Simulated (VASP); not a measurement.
Crystal: W.

```xyz
1
Lattice="0.0000 1.9752 1.9752 1.9752 0.0000 1.9752 1.9752 1.9752 0.0000" Properties=species:S:1:pos:R:3 pbc="T T T"
W     0.0000    0.0000    0.0000
```

This isn't the form of W at room conditions, which is bcc.

| Property | Result |
| --- | --- |
| Program | VASP 6.6.1 |
| Task | relaxation of cell and atoms |
| Functional | LDA |
| Potentials or basis | VASP PAW LDA potentials, release 64 (W_sv) |
| Cutoff | 500 eV |
| k mesh | 17 × 17 × 17 |
| Occupations | fermi-dirac, width 0.05 eV |
| Spin | no spin polarisation |

At the start: pressure 7.4 GPa; volume 15.41 Å³/atom.

Problem. How do energy, volume and symmetry change on relaxing?

Solution. Over 4 steps the energy falls by 7.9 meV/atom and the volume is 15.76 Å³/atom (+2.3 %); space group Fm-3m (No. 225, to 0.1 Å) before and after.

Step by step:
| step | energy change (eV) | largest force (eV/Å) | pressure (GPa) | volume (Å³) |
| --- | --- | --- | --- | --- |
| 1 | 0.0000 | 0.0000 | 7.36 | 15.41 |
| 2 | 0.0808 | 0.0000 | -20.70 | 17.05 |
| 3 | -0.0079 | 0.0000 | -0.23 | 15.77 |
| 4 | -0.0079 | 0.0000 | -0.01 | 15.76 |

Final structure:
```cif
data_structure
_symmetry_space_group_name_H-M 'P 1'
_symmetry_Int_Tables_number 1
_cell_length_a 2.8144
_cell_length_b 2.8144
_cell_length_c 2.8144
_cell_angle_alpha 60.000
_cell_angle_beta 60.000
_cell_angle_gamma 60.000
_cell_volume 15.76
loop_
_atom_site_label
_atom_site_type_symbol
_atom_site_fract_x
_atom_site_fract_y
_atom_site_fract_z
_atom_site_occupancy
W1 W 0.00000 0.00000 0.00000 1
```

The LDA cell relaxation behind this took 92 s of wall time on one MPI rank of Intel Xeon 8481C. Command: `mpirun -np 1 vasp_std > vasp.out`. The host was shared with other jobs.
